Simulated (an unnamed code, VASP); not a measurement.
Two plane-wave programs on ZnCd2Se2S

```
Zn Cd Se S
1.0
     4.61107    0.00000    0.00000
     0.00000    4.61107    0.00000
     0.00000    0.00000    5.91914
Zn Cd Se S
1 2 2 1
Direct
  0.00000 0.00000 0.50000
  0.00000 0.50000 0.00000
  0.50000 0.00000 0.00000
  0.50000 0.50000 0.27880
  0.50000 0.50000 0.72120
  0.00000 0.00000 0.00000
```

Change from the starting cell: species swapped into the PrSi2Mo2C type (P4/mmm, No. 123).

Alike in both runs: task relaxation of cell and atoms; functional PBE; k mesh 4 × 4 × 4; occupations gaussian, width 0.1 eV; no spin polarisation.

```csv
,VASP,unnamed code
version,VASP 6.6.1,unnamed code
potentials or method,"VASP PAW PBE potentials, release 64 (Zn, Cd, Se, S), cutoff 600 eV","scalar-relativistic, plane waves, PAW"
valence electrons in the cell,54,90
```

The unnamed code gave:

* gap on the k mesh at the Fermi level, each at its own relaxed structure (eV): none
* relaxed volume (Å³/atom): 25.14
* relaxed cell length with the largest relative difference (Å): 5.193

Question: Which values does VASP return?

Answer: gap on the k mesh at the Fermi level, each at its own relaxed structure (eV): none; relaxed volume (Å³/atom): 25.30; relaxed cell length with the largest relative difference (Å): 5.208.

A gap of «none» marks a metal or a gap that the smearing closes. VASP's potentials hold 54 valence electrons a cell and the unnamed code's 90, so a difference there can come from the potentials and not from the codes.

Noted on VASP's run: the volume moved by over 15 %.

Cost of the runs:

- unnamed code: 176 s of wall time on 1 thread of an AMD EPYC 7571, started by `dft run input.yaml --threads 1 --pin off --max-ram 2560MiB --backend cpu --events-out ev --progress --plain --runs-dir out`.

Each time is that of a single run on a shared host, so it is rough. The unnamed code's time covers its whole relaxation, of 8 steps. The unnamed code was a development build.
